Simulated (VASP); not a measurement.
# Ga15Sb16 (a cell with a defect) in VASP: a series of runs

The runs below take Ga15Sb16 (a cell with a defect) through single point, with PBE, LDA.

All numbers are computed with VASP 6.6.1; they aren't measurements. Logs are shortened: lines on timing, memory, paths and dates and some standing lists are left out, and cuts for length are marked.

### 1 The cell of the first run

The cell holds a defect, 31 atoms: a = 10.622 Å, b = 10.622 Å, c = 10.622 Å, α = 109.47°, β = 109.47°, γ = 109.47°.

### 2 Single point, PBE, collinear spin

Input file INCAR:

```
SYSTEM = Ga15Sb16
  PREC = Accurate
  ENCUT = 400
  EDIFF = 1E-6
  ISMEAR = -1
  SIGMA = 0.01
  LREAL = Auto
  LASPH = .True.
  NELM = 200
  ALGO = Normal
  ISIF = 2
  LWAVE = .False.
  LCHARG = .True.
  ISPIN = 2
  MAGMOM = 0.05 0.01 0.01 0 0 0 0 0.01 0 0.01 0.02 0 0.01 0.03 0.02 0.02 0.03 0.01 0 0.02 0.01 0.04 0.01 0 0.02 0.04 0 0 0.01 0.01 0.1
  LORBIT = 11
  NUPDOWN = 1.0
  GGA = PE
  LELF = .True.
  LVHAR = .True.
  NELECT = 277.0
  NBANDS = 162
  GGA_COMPAT = .False.
```

Input file KPOINTS:

```
Automatic mesh
0
Gamma
  1 1 1
  0.25 0.25 0.25
```

Input file POSCAR:

```
Ga15Sb16
1.0
   -6.1326088200      6.1326088200     -6.1326088200
    6.1326088200      6.1326088200      6.1326088200
    6.1326088200     -6.1326088200     -6.1326088200
Ga Sb
15 16
Direct
    0.2081651606      0.3070503199      0.2076948061
   -0.0148511021      0.2393700696      0.7393670676
    0.0003642822      0.5018582777      0.4993089548
    0.0164065576      0.7602637208      0.2531782224
    0.2383325829     -0.0081215028      0.7635659859
    0.2429591620      0.2398975776      0.5101663243
    0.2534832313      0.7602709771      0.0160595601
    0.4865001319     -0.0053612583      0.4861295719
    0.5106450765      0.2399813103      0.2426658937
    0.4996818793      0.5018639033     -0.0000550337
    0.4941158142      0.7468533595      0.7376802651
    0.7639149402     -0.0081720523      0.2379539512
    0.7397222998      0.2393571061     -0.0152240266
    0.7543582406      0.5143647007      0.7539889851
    0.7380689251      0.7468798572      0.4937847968
    0.0170346753      0.0075038212      0.2319190807
   -0.0625583681      0.1544343570     -0.0629228949
    0.0040284650      0.5057253921      0.7543818847
   -0.0068412973      0.7505089816      0.4963101495
    0.2324005235      0.0076319885      0.0167537997
    0.2463804629      0.2447189351      0.7605493252
    0.2426336073      0.4835778846      0.4929572534
    0.2517269641      0.7202770680      0.2513807003
    0.4793146907     -0.0062829705      0.7376998326
    0.4997459629      0.2576836460      0.4993795609
    0.4934170903      0.4836278633      0.2422576661
    0.4966221700      0.7505123244     -0.0072204181
    0.7380693328     -0.0062771002      0.4789575833
    0.7609667659      0.2447118419      0.2460265352
    0.7547640223      0.5057253106      0.0036630414
    0.7638202823      0.7841002322      0.7634679037
```

Potentials or basis: VASP PAW PBE potentials, release 64 (Ga_d, Sb).

The run is started by

```sh
cat potpaw_PBE.64/Ga_d/POTCAR potpaw_PBE.64/Sb/POTCAR > POTCAR
mpirun -np 1 vasp_std > vasp.out
```

OUTCAR:

```text
SYSTEM = Ga15Sb16
   PREC = Accurate
   ENCUT = 400
   EDIFF = 1E-6
   ISMEAR = -1
   LREAL = Auto
   LASPH = .True.
   NELM = 200
   ISIF = 2
   ISPIN = 2
   LORBIT = 11
   NUPDOWN = 1.0
   GGA = PE
   NELECT = 277.0

 ion  position               nearest neighbor table
   1  0.208  0.307  0.208-  17 2.73  26 2.80  22 2.80  20 3.30  16 3.30
   2  0.985  0.239  0.739-  28 2.67  17 2.67  21 2.69  18 2.71
   3  0.000  0.502  0.499-  29 2.66  22 2.67  19 2.68  18 2.68
   4  0.016  0.760  0.253-  23 2.68  19 2.71  16 2.71  30 2.71
   5  0.238  0.992  0.764-  24 2.66  20 2.66  21 2.67  19 2.68
   6  0.243  0.240  0.510-  21 2.63  16 2.65  22 2.66  25 2.71
   7  0.253  0.760  0.016-  23 2.68  27 2.71  20 2.71  18 2.71
   8  0.487  0.995  0.486-  23 2.66  28 2.70  24 2.70  25 2.70
   9  0.511  0.240  0.243-  29 2.63  20 2.65  26 2.66  25 2.71
  10  0.500  0.502  1.000-  21 2.66  26 2.67  27 2.68  30 2.68
  11  0.494  0.747  0.738-  31 2.66  24 2.68  27 2.69  22 2.69
  12  0.764  0.992  0.238-  28 2.66  16 2.66  29 2.67  27 2.68
  13  0.740  0.239  0.985-  24 2.67  17 2.67  29 2.69  30 2.71
  14  0.754  0.514  0.754-  30 2.68  18 2.68  25 2.71  31 2.80
  15  0.738  0.747  0.494-  31 2.66  28 2.68  19 2.69  26 2.69
  16  0.017  0.008  0.232-   6 2.65  12 2.66   4 2.71   1 3.30  20 3.73
  17  0.937  0.154  0.937-  13 2.67   2 2.67   1 2.73  31 3.21
  18  0.004  0.506  0.754-  14 2.68   3 2.68   7 2.71   2 2.71
  19  0.993  0.751  0.496-   3 2.68   5 2.68  15 2.69   4 2.71
  20  0.232  0.008  0.017-   9 2.65   5 2.66   7 2.71   1 3.30  16 3.73
  21  0.246  0.245  0.761-   6 2.63  10 2.66   5 2.67   2 2.69
  22  0.243  0.484  0.493-   6 2.66   3 2.67  11 2.69   1 2.80
  23  0.252  0.720  0.251-   8 2.66   7 2.68   4 2.68
  24  0.479  0.994  0.738-   5 2.66  13 2.67  11 2.68   8 2.70
  25  0.500  0.258  0.499-   8 2.70  14 2.71   9 2.71   6 2.71
  26  0.493  0.484  0.242-   9 2.66  10 2.67  15 2.69   1 2.80
  27  0.497  0.751  0.993-  10 2.68  12 2.68  11 2.69   7 2.71
  28  0.738  0.994  0.479-  12 2.66   2 2.67  15 2.68   8 2.70
  29  0.761  0.245  0.246-   9 2.63   3 2.66  12 2.67  13 2.69
  30  0.755  0.506  0.004-  14 2.68  10 2.68   4 2.71  13 2.71
  31  0.764  0.784  0.763-  15 2.66  11 2.66  14 2.80  17 3.21

  LATTYP: Found a body centered cubic cell.
 ALAT       =    12.2652176400

  Lattice vectors:

 A1 = (  -6.1326088200,   6.1326088200,  -6.1326088200)
 A2 = (   6.1326088200,   6.1326088200,   6.1326088200)
 A3 = (   6.1326088200,  -6.1326088200,  -6.1326088200)

Analysis of symmetry for initial positions (statically):
=====================================================================
 Subroutine PRICEL returns:
 Original cell was already a primitive cell.

 Routine SETGRP: Setting up the symmetry group for a
 body centered cubic supercell.

 Subroutine GETGRP returns: Found  1 space group operations
 (whereof  1 operations were pure point group operations)
 out of a pool of 48 trial point group operations.

The static configuration has the point symmetry C_1 .

Analysis of symmetry for dynamics (positions and initial velocities):
[... 211 lines left out ...]
 fundamental gap:      0.1067104633
 Fermi energy:         4.6465422776

 spin component 1

 k-point     1 :       0.2500    0.2500    0.2500
  band No.  band energies     occupation
      1     -10.5034      1.00000
      2     -10.5007      1.00000
      3     -10.4966      1.00000
      4     -10.4685      1.00000
      5     -10.4677      1.00000
      6     -10.4653      1.00000
[... 142 lines left out ...]
    149       6.2286      0.00000
    150       6.2498      0.00000
 Fermi energy:         4.4902273729

 spin component 2

 k-point     1 :       0.2500    0.2500    0.2500
  band No.  band energies     occupation
      1     -10.4959      1.00000
      2     -10.4912      1.00000
      3     -10.4901      1.00000
      4     -10.4641      1.00000
      5     -10.4636      1.00000
      6     -10.4613      1.00000
[... 142 lines left out ...]
    149       6.2486      0.00000
    150       6.2752      0.00000
 [bands above 150 left out]

------------------------ aborting loop because EDIFF is reached ----------------------------------------

  FORCE on cell =-STRESS in cart. coord.  units (eV):
  Direction    XX          YY          ZZ          XY          YZ          ZX
  --------------------------------------------------------------------------------------
  -------------------------------------------------------------------------------------
  Total       21.3096112     21.3255253     28.4392620     -6.3960799     -1.4045133     -1.3968950
  in kB       37.0075494     37.0351867     49.3893288    -11.1078162     -2.4391620     -2.4259317
  external PRESSURE =      41.1440216 kB  Pullay stress =       0.0000000 kB

 VOLUME and BASIS-vectors are now :
 -----------------------------------------------------------------------------
  energy-cutoff  :      400.00
  volume of cell :      922.56
      direct lattice vectors                 reciprocal lattice vectors
    -6.132608820  6.132608820 -6.132608820     0.000000000  0.081531370 -0.081531370
     6.132608820  6.132608820  6.132608820     0.081531370  0.081531370  0.000000000
     6.132608820 -6.132608820 -6.132608820     0.081531370  0.000000000 -0.081531370

 POSITION                                       TOTAL-FORCE (eV/Angst)
 -----------------------------------------------------------------------------------
      1.88013      1.88590     -0.66729        -0.008950     -0.009615     -0.015818
     -0.03932      2.97525     -9.10782         0.003546     -0.000651     -0.001650
      6.13753      0.01787      0.01340         0.001097      0.002529     -0.003164
      6.11443      3.21037      3.00914         0.000271     -0.006190      0.002650
      9.30385      2.86175     -0.06145        -0.008418      0.001794      0.000523
      3.10988     -0.16748     -3.14743         0.000852      0.001467     -0.005136
[... 23 lines left out ...]
     -1.50479      7.70762     -1.54972         0.011668      0.001789     -0.000144
      4.80642      4.81074     -4.55768         0.012678      0.014436     -0.010079
 -----------------------------------------------------------------------------------
    total drift:                               -0.016551      0.006976      0.041568

  FREE ENERGIE OF THE ION-ELECTRON SYSTEM (eV)
  ---------------------------------------------------
  free  energy   TOTEN  =      -100.3577198424 eV

  energy  without entropy=     -100.3576421076  energy(sigma->0) =     -100.35768098

 total charge

# of ion       s       p       d       tot
------------------------------------------
    1        1.019   0.544   9.953  11.516
    2        0.909   0.753   9.960  11.621
    3        0.907   0.762   9.963  11.632
    4        0.912   0.730   9.960  11.602
    5        0.909   0.770   9.963  11.642
    6        0.912   0.770   9.967  11.649
[... 23 lines left out ...]
   30        1.127   1.346   0.025   2.498
   31        1.164   1.262   0.025   2.450
--------------------------------------------------
tot         32.012  32.315 149.828 214.155

 magnetization (x)

# of ion       s       p       d       tot
------------------------------------------
    1        0.043   0.008   0.002   0.052
    2        0.007   0.004   0.001   0.011
    3        0.006   0.003   0.001   0.010
    4       -0.000   0.003   0.000   0.003
    5        0.001   0.003   0.000   0.004
    6       -0.000   0.003   0.001   0.004
[... 23 lines left out ...]
   30        0.002   0.010   0.000   0.013
   31        0.023   0.074   0.000   0.097
--------------------------------------------------
tot          0.159   0.337   0.019   0.515
```

OSZICAR:

```text
N       E                     dE             d eps       ncg     rms          rms(c)
DAV:   1     0.257668096100E+04    0.25767E+04   -0.96443E+04   648   0.179E+03
DAV:   2     0.369163570962E+03   -0.22075E+04   -0.21615E+04   728   0.501E+02
DAV:   3    -0.464204747443E+02   -0.41558E+03   -0.38354E+03   720   0.173E+02
DAV:   4    -0.994381361114E+02   -0.53018E+02   -0.50981E+02   824   0.551E+01
DAV:   5    -0.101472565314E+03   -0.20344E+01   -0.20182E+01   864   0.115E+01    0.131E+01
DAV:   6    -0.100501952242E+03    0.97061E+00   -0.27009E+00   860   0.775E+00    0.702E+00
DAV:   7    -0.100325975682E+03    0.17598E+00   -0.14071E+00   720   0.404E+00    0.173E+00
DAV:   8    -0.100339361047E+03   -0.13385E-01   -0.21236E-01   688   0.447E+00    0.789E-01
DAV:   9    -0.100351085467E+03   -0.11724E-01   -0.70443E-02   832   0.108E+00    0.501E-01
DAV:  10    -0.100354756661E+03   -0.36712E-02   -0.90141E-03   736   0.608E-01    0.216E-01
DAV:  11    -0.100357163170E+03   -0.24065E-02   -0.44771E-03   712   0.374E-01    0.627E-02
DAV:  12    -0.100357538342E+03   -0.37517E-03   -0.88821E-04   792   0.192E-01    0.515E-02
DAV:  13    -0.100357610176E+03   -0.71834E-04   -0.25511E-04   752   0.104E-01    0.295E-02
DAV:  14    -0.100357700672E+03   -0.90496E-04   -0.15171E-04   688   0.892E-02    0.970E-03
DAV:  15    -0.100357716636E+03   -0.15964E-04   -0.40460E-05   736   0.516E-02    0.531E-03
DAV:  16    -0.100357719347E+03   -0.27111E-05   -0.19418E-05   832   0.190E-02    0.315E-03
DAV:  17    -0.100357719842E+03   -0.49501E-06   -0.19055E-06   512   0.127E-02
   1 F= -.10035772E+03 E0= -.10035768E+03  d E =-.777348E-04  mag=     1.0000
```

Run time: 15 min. Hardware: 1 thread of Intel Xeon 8259CL, shared host; peak memory 0.98 GiB.

Results:

```yaml
Free_energy: -100.3577 eV
Largest_force: 0.027 eV/Å
Net_moment: 1.00 μB per cell
Site_moments: Ga +0.05, +0.01, +0.00, +0.02, +0.03 (each value once); Sb +0.02, +0.03, +0.01, +0.00, +0.04, +0.10 (each value once) μB
Valence_electrons_inside_the_program's_atomic_spheres: Ga 11.52, 11.62, 11.63, 11.60, 11.64, 11.65, 11.61, 11.59 (each value once); Sb 2.48, 2.46, 2.50, 2.52, 2.49, 2.47, 2.51, 2.45 (each value once)
```

Forces on the atoms (eV/Å):
```
Ga  -0.009 -0.010 -0.016
Ga   0.004 -0.001 -0.002
Ga   0.001  0.003 -0.003
Ga   0.000 -0.006  0.003
Ga  -0.008  0.002  0.001
Ga   0.001  0.001 -0.005
Ga  -0.006  0.000  0.003
Ga   0.001  0.001 -0.007
Ga   0.002  0.000 -0.005
Ga   0.003  0.000 -0.003
Ga  -0.001 -0.003 -0.001
Ga   0.003 -0.009  0.000
Ga   0.000  0.003 -0.002
Ga   0.004  0.004  0.003
Ga  -0.003 -0.001 -0.001
Sb  -0.004  0.020  0.013
Sb  -0.019 -0.018  0.009
Sb   0.002  0.008 -0.002
Sb   0.000 -0.001  0.003
Sb   0.022 -0.004  0.013
Sb   0.003  0.000 -0.008
Sb  -0.005  0.006  0.005
Sb  -0.014 -0.015 -0.010
Sb  -0.002 -0.003  0.003
Sb   0.002  0.007  0.009
Sb   0.006 -0.002  0.007
Sb  -0.002 -0.002  0.006
Sb  -0.003 -0.002  0.004
Sb  -0.004  0.007 -0.006
Sb   0.012  0.002  0.000
Sb   0.013  0.014 -0.010
```

Caveat: the k points lie up to 0.72 Å⁻¹ apart; the cell carries a net charge on a neutralising background, which shifts energy and pressure; the cell is charged against a uniform background, so pressure and absolute levels hang on convention; spin-orbit coupling is left out, which moves the levels of the heavy elements; the total moment is fixed, so each spin has its own Fermi level and the state may be an excited one.

### 3 Single point, LDA, collinear spin

Input file INCAR:

```
SYSTEM = Ga15Sb16
PREC     = Accurate       ! precision mode
ENCUT    = 400            ! plane-wave cutoff, eV
EDIFF    = 1E-6           ! SCF threshold, eV
ISMEAR   = -1             ! smearing method
SIGMA    = 0.01           ! smearing width, eV
LREAL    = Auto         
LASPH    = .TRUE.         ! aspherical terms in the spheres
NELM     = 200            ! most SCF steps
ALGO     = Normal         ! electronic algorithm
ISIF     = 2              ! what is computed and relaxed
LWAVE    = .FALSE.        ! write WAVECAR
LCHARG   = .FALSE.        ! write CHGCAR
ISPIN    = 2              ! spin polarisation
MAGMOM   = 0.05 0.01 0.01 0 0 0.01 0 0.01 0.01 0.01 0.02 0 0.01 0.03 0.02 0.02 0.03 0.01 0.01 0.02 0.01 0.04 0.02 0 0.02 0.04 0.01 0 0.01 0.01 0.09 ! initial moments
LORBIT   = 11             ! projections on sites
NUPDOWN  = 1.0            ! fixed moment
GGA      = CA             ! functional
NELECT   = 277.0        
NBANDS   = 162            ! bands
GGA_COMPAT= .FALSE.
```

KPOINTS is that of step 2.

Input file POSCAR:

```
Ga15Sb16
1.0
   -6.1326088200      6.1326088200     -6.1326088200
    6.1326088200      6.1326088200      6.1326088200
    6.1326088200     -6.1326088200     -6.1326088200
Ga Sb
15 16
Direct
    0.2081651200      0.3070502600      0.2076947700
   -0.0148510600      0.2393700700      0.7393671000
    0.0003643300      0.5018583200      0.4993090200
    0.0164065300      0.7602637400      0.2531782100
    0.2383325700     -0.0081215100      0.7635659600
    0.2429592200      0.2398976500      0.5101663800
    0.2534832300      0.7602710100      0.0160595400
    0.4865001500     -0.0053612300      0.4861296100
    0.5106451100      0.2399813400      0.2426659600
    0.4996818600      0.5018639400     -0.0000550400
    0.4941158700      0.7468533700      0.7376802900
    0.7639149300     -0.0081720500      0.2379539300
    0.7397223600      0.2393571200     -0.0152240200
    0.7543582300      0.5143647200      0.7539889800
    0.7380689800      0.7468798700      0.4937847800
    0.0170347100      0.0075038000      0.2319190800
   -0.0625583300      0.1544343600     -0.0629229000
    0.0040284700      0.5057253800      0.7543818700
   -0.0068413400      0.7505089600      0.4963101100
    0.2324004700      0.0076319500      0.0167537400
    0.2463804700      0.2447189200      0.7605493300
    0.2426336200      0.4835778500      0.4929572300
    0.2517269700      0.7202770300      0.2513807000
    0.4793146500     -0.0062830000      0.7376997700
    0.4997459600      0.2576836600      0.4993795200
    0.4934170800      0.4836279200      0.2422576800
    0.4966222000      0.7505123100     -0.0072203800
    0.7380693100     -0.0062771400      0.4789575700
    0.7609667400      0.2447118500      0.2460265500
    0.7547640700      0.5057253300      0.0036630600
    0.7638202800      0.7841002300      0.7634678700
```

Potentials or basis: VASP PAW LDA potentials, release 64 (Ga_d, Sb).

The run is started by

```sh
cat potpaw_LDA.64/Ga_d/POTCAR potpaw_LDA.64/Sb/POTCAR > POTCAR
mpirun -np 1 vasp_std > vasp.out
```

Run time: 18 min. Hardware: 1 thread of Intel Xeon 8259CL, shared host; peak memory 0.59 GiB.

The run converged. Its results:

* Free energy: -120.1784 eV
* Largest force: 0.293 eV/Å
* Net moment: 1.00 μB per cell
* Site moments: Ga +0.05, +0.01, +0.02, +0.03 (each value once); Sb +0.02, +0.03, +0.01, +0.04, +0.00, +0.09 (each value once) μB
* Valence electrons inside the program's atomic spheres: Ga 11.54, 11.64, 11.65, 11.62, 11.66, 11.63, 11.61 (each value once); Sb 2.49, 2.48, 2.51, 2.52, 2.53, 2.50, 2.46 (each value once)

Forces on the atoms (eV/Å):
```
Ga  -0.026 -0.026 -0.057
Ga  -0.050 -0.053 -0.012
Ga  -0.020 -0.002 -0.017
Ga  -0.026 -0.049  0.004
Ga  -0.023  0.039  0.032
Ga  -0.013  0.062  0.042
Ga  -0.048 -0.026  0.005
Ga  -0.013 -0.013 -0.033
Ga   0.062 -0.015  0.042
Ga  -0.002 -0.021 -0.017
Ga   0.032  0.001 -0.022
Ga   0.040 -0.024  0.032
Ga  -0.052 -0.051 -0.012
Ga  -0.020 -0.021 -0.052
Ga   0.002  0.032 -0.022
Sb   0.138 -0.044 -0.096
Sb   0.023  0.023  0.070
Sb   0.010  0.009  0.029
Sb   0.013 -0.006 -0.029
Sb  -0.041  0.137 -0.095
Sb  -0.012  0.015  0.005
Sb  -0.007 -0.103 -0.051
Sb   0.179  0.179  0.147
Sb   0.002 -0.006 -0.022
Sb  -0.025 -0.021  0.023
Sb  -0.103 -0.005 -0.049
Sb  -0.006  0.011 -0.027
Sb  -0.006  0.003 -0.020
Sb   0.011 -0.009  0.006
Sb   0.013  0.010  0.031
Sb  -0.031 -0.029  0.164
```

Caveat: the k points lie up to 0.72 Å⁻¹ apart; the cell carries a net charge on a neutralising background, which shifts energy and pressure; the cell is charged against a uniform background, so pressure and absolute levels hang on convention; spin-orbit coupling is left out, which moves the levels of the heavy elements; the total moment is fixed, so each spin has its own Fermi level and the state may be an excited one.
